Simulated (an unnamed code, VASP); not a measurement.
Sb: VASP beside the unnamed code

```
Sb
1.0
     3.36900    0.00000    0.00000
    -1.68450    2.91764    0.00000
     0.00000    0.00000    5.40995
Sb
2
Cartesian
  0.0000 1.9451 1.3525
  1.6845 0.9725 4.0575
```

Change from the starting cell: strain +0.000 along x and y, +0.015 along z, atoms carried along.

Alike in both runs: task single point; functional PBE; dispersion D3(BJ); k mesh 18 × 18 × 10; occupations gaussian, width 0.15 eV; no spin polarisation.

|  | VASP | unnamed code |
| --- | --- | --- |
| version | VASP 6.6.1 | unnamed code |
| potentials or method | VASP PAW PBE potentials, release 64 (Sb) | scalar-relativistic, plane waves, PAW |
| plane-wave cutoff (eV) | 520 | 420 |
| valence electrons in the cell | 10 | 30 |

The unnamed code gave:

```
gap on the k mesh at the Fermi level (eV)                     : none
pressure (GPa)                                                : -1.2
traceless stress, the component that is largest in VASP (GPa) : 0.99
```

Question: What did VASP give for the same quantities?

Answer: gap on the k mesh at the Fermi level (eV): none; pressure (GPa): -1.3; traceless stress, the component that is largest in VASP (GPa): 0.99.

A gap of «none» marks a metal or a gap that the smearing closes. VASP's potentials hold 10 valence electrons a cell and the unnamed code's 30, so a difference there can come from the potentials and not from the codes.

Neither program's run includes spin-orbit coupling.
